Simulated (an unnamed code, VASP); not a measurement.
**One calculation of B2F, two programs**

```
B F
1.0
     2.95935    0.00000    0.00000
    -1.47967    2.56287    0.00000
     0.00000    0.00000    3.82170
B F
2 1
Direct
  0.33333 0.66667 0.50000
  0.66667 0.33333 0.50000
  0.00000 0.00000 0.00000
```

Alike in both runs: functional PBE; k mesh 18 × 18 × 12; occupations gaussian, width 0.1 eV; no spin polarisation.

The unnamed code relaxed the structure, and its values are those at the end. VASP's run is a single point on that final structure, the one shown.

|  | VASP | unnamed code |
| --- | --- | --- |
| version | VASP 6.6.1 | unnamed code |
| potentials or method | VASP PAW PBE potentials, release 64 (B, F) | scalar-relativistic, plane waves, PAW |
| plane-wave cutoff (eV) | 520 | 420 |
| valence electrons in the cell | 13 | 13 |

The unnamed code gave:

| Item | Value |
| --- | --- |
| gap on the k mesh at the Fermi level (eV) | none |
| pressure (GPa) | 0.0 |

Q: Which values does VASP return?

A: gap on the k mesh at the Fermi level (eV): none; pressure (GPa): -0.1.

A gap of «none» marks a metal or a gap that the smearing closes. With one functional, cell and mesh, what is left measures potentials, basis and numerics.

Run times:

|  | unnamed code | VASP |
| --- | --- | --- |
| wall time | 15 s | not given |
| run on | 1 thread | 1 core |
| processor | AMD EPYC 7R13 (Zen 3) | Intel Xeon Platinum 8559C (Emerald Rapids) |
| launch command | `dft run input.yaml --threads 1 --pin off --max-ram 2560MiB --backend cpu --events-out ev --progress --plain --runs-dir out` | `mpirun -np 1 vasp_std > vasp.out` |

Each time is that of a single run on a shared host, so it is rough. The unnamed code's time covers its whole relaxation, of 4 steps. The unnamed code was a development build. These times show the scale of the cost.
